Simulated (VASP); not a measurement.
Here is a VASP 6.6.1 calculation.

The input INCAR:

```
PREC = Accurate
ENCUT = 520
EDIFF = 1E-6
ISMEAR = 0
SIGMA = 0.05
LREAL = False
LASPH = True
NELM = 120
ALGO = Normal
ISIF = 2
LWAVE = False
LCHARG = False
LDIPOL = True
IDIPOL = 3
DIPOL = 0.5 0.5 0.354
GGA = PE
IVDW = 12
NBANDS = 24
GGA_COMPAT = False
NELMDL = -8
```

Contents of KPOINTS:

```
regular mesh
0
Gamma
  9 9 1
```

The input POSCAR:

```
HfCS2O
1.0
    3.5128933307      0.0000000000      0.0000000000
   -1.7564466654      3.0422548652      0.0000000000
    0.0000000000      0.0000000000     22.0900026297
Hf S O C
1 2 1 1
Direct
    0.0000000000      0.0000000000      0.2521503238
    0.3333333333      0.6666666667      0.3232232585
    0.3333333333      0.6666666667      0.1810773890
    0.6666666667      1.3333333333      0.4816659739
    0.6666666667      1.3333333333      0.5337257232
```

Potentials or basis: VASP PAW PBE potentials, release 64 (Hf_pv, S, O, C).

Run with:

```sh
$ cat potpaw_PBE.64/Hf_pv/POTCAR potpaw_PBE.64/S/POTCAR potpaw_PBE.64/O/POTCAR potpaw_PBE.64/C/POTCAR > POTCAR
$ mpirun -np 1 vasp_std > vasp.out
```

(1) What does it give for the largest force?

(2) Predict the dispersion energy per atom.

## Answers

(1) 0.736 eV/Å.

(2) -0.171 eV.

Run time: the PBE+D3(BJ) single point behind this (5 atoms in its input) took 3.7 min (wall time) on one MPI rank of Intel Xeon 8259CL. The host was shared, so the time is rough.
